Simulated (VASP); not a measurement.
## Rh: single point with PBEsol

Crystal: Rh.

```
CELL_PARAMETERS angstrom
0.00000 1.90000 1.90000
1.90000 0.00000 1.90000
1.90000 1.90000 0.00000
ATOMIC_POSITIONS crystal
Rh 0.00000 0.00000 0.00000
```

```json
{
 "Program": "VASP 6.6.1",
 "Task": "single point",
 "Functional": "PBEsol",
 "Potentials or basis": "VASP PAW PBE potentials, release 64 (Rh_pv)",
 "Cutoff": "500 eV",
 "k mesh": "18 × 18 × 18",
 "Occupations": "gaussian, width 0.05 eV",
 "Spin": "no spin polarisation",
 "Dipole correction": "no",
 "Further INCAR settings": "ALGO = Normal; EDIFF = 1e-06; NBANDS = 14"
}
```

```
Pressure               : -4.6 GPa
Band gap on the k mesh : zero (an odd number of electrons rules out a gap without spin polarisation)
```

Levels at points of the mesh, in eV from the Fermi level:
```tsv
k point	band 5	band 6	band 7	band 8	band 9	band 10
(0.00, 0.00, 0.00)	-3.12	-3.12	-3.12	-1.00	-1.00	15.92
(0.50, 0.00, 0.00)	-3.19	-3.19	0.57	0.57	0.64	8.60
(0.50, 0.50, 0.00)	-6.01	0.55	0.98	0.98	3.17	12.24
```

It took 26 s on 1 thread of Intel(R) Xeon(R) Processor (Emerald Rapids), on a shared host, peak memory 0.15 GiB.

Caveat: the cell stands under tension; the PAW data sets were made with another functional, which shifts forces and pressure a little.
